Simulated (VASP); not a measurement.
# Ni (Fm-3m) in VASP: single point with LDA

Aim: the single point of Ni with LDA.

Program: VASP 6.6.1. These are calculated values, not measurements. Logs are shortened: lines on timing, memory, paths and dates and some standing lists are left out, and cuts for length are marked.

## (1) The cell of the first run

It takes space group Fm-3m (No. 225, cubic). The conventional cell has a = 3.535 Å, b = 3.535 Å, c = 3.535 Å, α = 90.00°, β = 90.00°, γ = 90.00°. Within 3.3 Å of Ni (site symmetry m-3m) lie 12 Ni at 2.50 Å.

## (2) Single point, LDA, collinear spin, ferromagnetic start

INCAR reads:

```
SYSTEM = Ni
ALGO = Normal
EDIFF = 1E-6
ENCUT = 600
GGA = CA
GGA_COMPAT = .False.
ISIF = 2
ISMEAR = -1
ISPIN = 2
LASPH = .True.
LCHARG = .True.
LELF = .True.
LMAXMIX = 4
LORBIT = 11
LREAL = .False.
LVHAR = .True.
LWAVE = .False.
MAGMOM = 2
NBANDS = 15
NELM = 200
PREC = Accurate
SIGMA = 0.1
```

KPOINTS reads:

```
k-points
0
Gamma
  12 12 12
  0 0 0
```

POSCAR reads:

```
Ni
1.0
    0.0000000000      1.7675000000      1.7675000000
    1.7675000000      0.0000000000      1.7675000000
    1.7675000000      1.7675000000      0.0000000000
Ni
1
Direct
    0.0000000000      0.0000000000      0.0000000000
```

Potentials or basis: VASP PAW LDA potentials, release 64 (Ni).

On the command line:

```console
> cat potpaw_LDA.64/Ni/POTCAR > POTCAR
> mpirun -np 1 vasp_std > vasp.out
```

OUTCAR:

```text
SYSTEM = Ni
   EDIFF = 1E-6
   ENCUT = 600
   GGA = CA
   ISIF = 2
   ISMEAR = -1
   ISPIN = 2
   LASPH = .True.
   LORBIT = 11
   LREAL = .False.
   NELM = 200
   PREC = Accurate

 ion  position               nearest neighbor table
   1  0.000  0.000  0.000-

  LATTYP: Found a face centered cubic cell.
 ALAT       =     3.5350000000

  Lattice vectors:

 A1 = (   0.0000000000,   1.7675000000,   1.7675000000)
 A2 = (   1.7675000000,   0.0000000000,   1.7675000000)
 A3 = (   1.7675000000,   1.7675000000,   0.0000000000)

Analysis of symmetry for initial positions (statically):
=====================================================================
 Subroutine PRICEL returns:
 Original cell was already a primitive cell.

 Routine SETGRP: Setting up the symmetry group for a
 face centered cubic supercell.

 Subroutine GETGRP returns: Found 48 space group operations
 (whereof 48 operations were pure point group operations)
 out of a pool of 48 trial point group operations.

The static configuration has the point symmetry O_h .

Analysis of symmetry for dynamics (positions and initial velocities):
=====================================================================
 Subroutine PRICEL returns:
 Original cell was already a primitive cell.

 Routine SETGRP: Setting up the symmetry group for a
 face centered cubic supercell.

 Subroutine GETGRP returns: Found 48 space group operations
 (whereof 48 operations were pure point group operations)
 out of a pool of 48 trial point group operations.

The dynamic configuration has the point symmetry O_h .

Analysis of structural, dynamic, and magnetic symmetry:
=====================================================================
 Subroutine PRICEL returns:
 Original cell was already a primitive cell.

 Routine SETGRP: Setting up the symmetry group for a
 face centered cubic supercell.

 Subroutine GETGRP returns: Found 48 space group operations
 (whereof 48 operations were pure point group operations)
 out of a pool of 48 trial point group operations.

The overall configuration has the point symmetry O_h .

 Subroutine INISYM returns: Found 48 space group operations
 (whereof 48 operations are pure point group operations),
 and found     1 'primitive' translations

----------------------------------------------------------------------------------------

                                     Primitive cell

  volume of cell :      11.0435

  direct lattice vectors                    reciprocal lattice vectors
     0.000000000  1.767500000  1.767500000    -0.282885431  0.282885431  0.282885431
     1.767500000  0.000000000  1.767500000     0.282885431 -0.282885431  0.282885431
     1.767500000  1.767500000  0.000000000     0.282885431  0.282885431 -0.282885431

  length of vectors
     2.499622471  2.499622471  2.499622471     0.489971940  0.489971940  0.489971940

  position of ions in fractional coordinates (direct lattice)
     0.000000000  0.000000000  0.000000000

  ion indices of the primitive-cell ions
   primitive index   ion index
                 1           1

----------------------------------------------------------------------------------------

 KPOINTS: k-points

Automatic generation of k-mesh.
 Grid dimensions read from file:
 generate k-points for:   12   12   12

 Generating k-lattice:

  Cartesian coordinates                     Fractional coordinates (reciprocal lattice)
    -0.023573786  0.023573786  0.023573786     0.083333333  0.000000000  0.000000000
     0.023573786 -0.023573786  0.023573786     0.000000000  0.083333333  0.000000000
     0.023573786  0.023573786 -0.023573786     0.000000000  0.000000000  0.083333333

  Length of vectors
     0.040830995  0.040830995  0.040830995

  Shift w.r.t. Gamma in fractional coordinates (k-lattice)
     0.000000000  0.000000000  0.000000000

 Subroutine IBZKPT returns following result:
 ===========================================

 Found     72 irreducible k-points:

 Following reciprocal coordinates:
            Coordinates               Weight
  0.000000  0.000000  0.000000      1.000000
  0.083333  0.000000  0.000000      8.000000
  0.166667  0.000000  0.000000      8.000000
  0.250000  0.000000  0.000000      8.000000
  0.333333  0.000000  0.000000      8.000000
  0.416667  0.000000  0.000000      8.000000
[... 16 lines left out ...]
  0.500000  0.166667  0.000000     24.000000
 -0.416667  0.166667  0.000000     24.000000
 [... further k-points ...]
   k-points           NKPTS =     72   k-points in BZ     NKDIM =     72   number of bands    NBANDS=     15
   number of dos      NEDOS =    301   number of ions     NIONS =      1
   total plane-waves  NPLWV =   8000
   dimension x,y,z NGX =    20 NGY =   20 NGZ =   20
   dimension x,y,z NGXF=    40 NGYF=   40 NGZF=   40
   ions per type =               1
   NGX,Y,Z   is equivalent  to a cutoff of  13.30, 13.30, 13.30 a.u.
   NGXF,Y,Z  is equivalent  to a cutoff of  26.60, 26.60, 26.60 a.u.
 SYSTEM =  Ni
   PREC   = accura    normal or accurate (medium, high low for compatibility)
   ISTART =      0    job   : 0-new  1-cont  2-samecut
   ICHARG =      2    charge: 1-file 2-atom 10-const
   ISPIN  =      2    spin polarized calculation?
   LNONCOLLINEAR =      F non collinear calculations
   LSORBIT =      F    spin-orbit coupling
   LASPH  =      T    aspherical Exc in radial PAW
   ENCUT  =  600.0 eV  44.10 Ry    6.64 a.u.   4.99  4.99  4.99*2*pi/ulx,y,z
   NELM   =    200;   NELMIN=  2; NELMDL= -5     # of ELM steps
   EDIFF  = 0.1E-05   stopping-criterion for ELM
   LREAL  =      F    real-space projection
   EDIFFG = 0.1E-04   stopping-criterion for IOM
   NSW    =      0    number of steps for IOM
   IBRION =     -1    ionic relax: 0-MD 1-quasi-New 2-CG
   NFREE  =      0    steps in history (QN), initial steepest desc. (CG)
   ISIF   =      2    stress and relaxation
   ISYM   =      2    0-nonsym 1-usesym 2-fastsym
   POTIM  = 0.5000    time-step for ionic-motion
   TEBEG  =    0.0;   TEEND  =   0.0 temperature during run
   PSTRESS=    0.0 pullay stress
   NELECT =      10.0000    total number of electrons
   NUPDOWN=      -1.0000    fix difference up-down
   EMIN   =  10.00;   EMAX   =-10.00  energy-range for DOS
   EFERMI =   0.00;   METHOD = LEGACY
   ISMEAR =    -1;   SIGMA  =   0.10  broadening in eV -4-tet -1-fermi 0-gaus
   EFERMI_NEDOS =   21; number of points for ismear=-14 and -15
   IALGO  =     38    algorithm
   IMIX   =      4    mixing-type and parameters
     AMIX     =   0.40;   BMIX     =  1.00
     AMIX_MAG =   1.60;   BMIX_MAG =  1.00
  volume/ion in A,a.u.               =      11.04        74.53
  Fermi-wavevector in a.u.,A,eV,Ry     =   1.583818  2.992983 34.129956  2.508481
  Thomas-Fermi vector in A             =   2.683531
   LORBIT       =     11    0 simple, 1 ext, 2 COOP (PROOUT), +10 PAW based schemes
   GGA     = CA    functional components
   LHFCALC =     F    Hartree Fock is set to
   AEXX    =    0.0000 exact exchange contribution
   IVDW    =     0    specifies the selected vdW correction
   LEPSILON=     F    determine dielectric tensor
   LRPA    =     F    only Hartree local field effects (RPA)
 spin polarized calculation
  energy-cutoff  :      600.00
  volume of cell :       11.04
 maximum number of plane-waves:       380
   NGX =  9   NGY =  9   NGZ =  9

 number of electron      10.0000010 magnetization       0.5663208

 Free energy of the ion-electron system (eV)
  ---------------------------------------------------
  ext. energy  EPLUGINS =         0.00000000
  ---------------------------------------------------
  free energy    TOTEN  =        -6.54090072 eV

  energy without entropy =       -6.48002491  energy(sigma->0) =       -6.51046281

 E-fermi :   8.7919     XC(G=0): -13.5238

 val. band max:        8.7885787179   @ k =   0.5000   0.1667   0.0833
 cond. band min:       8.7951669053   @ k =  -0.3333   0.3333   0.0833
 fundamental gap:      0.0065881874
 Fermi energy:         8.7918611518

 spin component 1

 k-point     1 :       0.0000    0.0000    0.0000
  band No.  band energies     occupation
      1      -0.0639      1.00000
      2       6.5301      1.00000
      3       6.5301      1.00000
      4       6.5301      1.00000
      5       7.6472      0.99999
      6       7.6472      0.99999
      7      32.4756      0.00000
      8      36.1052      0.00000
      9      36.1052      0.00000
     10      36.1052      0.00000
     11      39.0298      0.00000
     12      39.0298      0.00000
     13      39.0298      0.00000
     14      42.2452      0.00000
     15      48.0608      0.00000
[... 397 lines left out ...]
 k-point    24 :      -0.4167    0.1667    0.0000
  band No.  band energies     occupation
      1       4.6746      1.00000
      2       6.1195      1.00000
      3       6.7182      1.00000
      4       6.8911      1.00000
      5       8.1951      0.99745
      6      11.0473      0.00000
      7      14.9257      0.00000
      8      25.4169      0.00000
      9      30.0566      0.00000
     10      31.3757      0.00000
     11      40.3828      0.00000
     12      40.9501      0.00000
     13      47.7366      0.00000
     14      50.4082      0.00000
     15      51.5662      0.00000

 [... further k-points ...]

 spin component 2

 k-point     1 :       0.0000    0.0000    0.0000
  band No.  band energies     occupation
      1      -0.0279      1.00000
      2       7.1044      1.00000
      3       7.1044      1.00000
      4       7.1044      1.00000
      5       8.1863      0.99766
      6       8.1863      0.99766
      7      32.4526      0.00000
      8      36.1530      0.00000
      9      36.1530      0.00000
     10      36.1530      0.00000
     11      39.1780      0.00000
     12      39.1780      0.00000
     13      39.1780      0.00000
     14      42.2186      0.00000
     15      48.2136      0.00000
[... 397 lines left out ...]
 k-point    24 :      -0.4167    0.1667    0.0000
  band No.  band energies     occupation
      1       5.0513      1.00000
      2       6.5468      1.00000
      3       7.1506      1.00000
      4       7.4201      1.00000
      5       8.8079      0.46008
      6      11.3425      0.00000
      7      15.2287      0.00000
      8      25.5382      0.00000
      9      30.1699      0.00000
     10      31.4386      0.00000
     11      40.4813      0.00000
     12      41.0094      0.00000
     13      47.8713      0.00000
     14      50.5608      0.00000
     15      51.6752      0.00000

 [... further k-points ...]
[... 5 lines left out ...]
  --------------------------------------------------------------------------------------
  -------------------------------------------------------------------------------------
  Total       -1.3098529     -1.3098529     -1.3098529     -0.0000000     -0.0000000     -0.0000000
  in kB     -190.0311678   -190.0311678   -190.0311678     -0.0000000     -0.0000000     -0.0000000
  external PRESSURE =    -190.0311678 kB  Pullay stress =       0.0000000 kB

 VOLUME and BASIS-vectors are now :
 -----------------------------------------------------------------------------
  energy-cutoff  :      600.00
  volume of cell :       11.04
      direct lattice vectors                 reciprocal lattice vectors
     0.000000000  1.767500000  1.767500000    -0.282885431  0.282885431  0.282885431
     1.767500000  0.000000000  1.767500000     0.282885431 -0.282885431  0.282885431
     1.767500000  1.767500000  0.000000000     0.282885431  0.282885431 -0.282885431

 POSITION                                       TOTAL-FORCE (eV/Angst)
 -----------------------------------------------------------------------------------
      0.00000      0.00000      0.00000        -0.000000     -0.000000     -0.000000
 -----------------------------------------------------------------------------------
    total drift:                                0.000000      0.000000      0.000000

  FREE ENERGIE OF THE ION-ELECTRON SYSTEM (eV)
  ---------------------------------------------------
  free  energy   TOTEN  =        -6.5409007150 eV

  energy  without entropy=       -6.4800249129  energy(sigma->0) =       -6.51046281

 total charge

# of ion       s       p       d       tot
------------------------------------------
    1        0.493   0.482   8.320   9.295

 magnetization (x)

# of ion       s       p       d       tot
------------------------------------------
    1       -0.005  -0.017   0.595   0.572
```

Wall time 24 s (1 thread of Intel Xeon 8481C, shared host); peak memory 0.14 GiB.

Results:

```yaml
Free_energy: -6.5409 eV
Pressure: -19.0 GPa
Net_moment: 0.57 μB per cell
Site_moments: Ni +0.57 μB
Valence_electrons_inside_the_program's_atomic_spheres: Ni 9.29
```

Caveat: the cell stands under tension.
